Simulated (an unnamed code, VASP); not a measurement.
## Two plane-wave programs on Sb

```
Sb
1.0
    -1.77738    1.77738    1.77738
     1.77738   -1.77738    1.77738
     1.77738    1.77738   -1.77738
Sb
1
Direct
  0.00000 0.00000 0.00000
```

Alike in both runs: task single point; functional LDA; k mesh 13 × 13 × 13; occupations fermi-dirac, width 0.1 eV; no spin polarisation.

|  | VASP | unnamed code |
| --- | --- | --- |
| version | VASP 6.6.1 | unnamed code |
| potentials or method | VASP PAW LDA potentials, release 64 (Sb), cutoff 520 eV | plane waves (420 eV) with PAW, scalar-relativistic |
| valence electrons in the cell | 5 | 15 |

|  | VASP | unnamed code | unnamed code less VASP |
| --- | --- | --- | --- |
| pressure (GPa) | 12.1 | 11.7 | -0.41 |

LDA's correlation is that of Perdew and Zunger in VASP and of Perdew and Wang (1992) in the unnamed code. VASP's potentials hold 5 valence electrons a cell and the unnamed code's 15, so a difference there can come from the potentials and not from the codes.

Neither program's run includes spin-orbit coupling.

How long it took:

- unnamed code: 0.91 s of wall time on 2 threads of an Arm Neoverse V1, started by `dft run input.yaml --threads 2 --pin off --max-ram 5120MiB --backend cpu --events-out ev --progress --plain --runs-dir out`.

Each run was timed once on a host shared with other jobs, which can slow it. A time includes anything else that the run computed. The unnamed code was a development build.
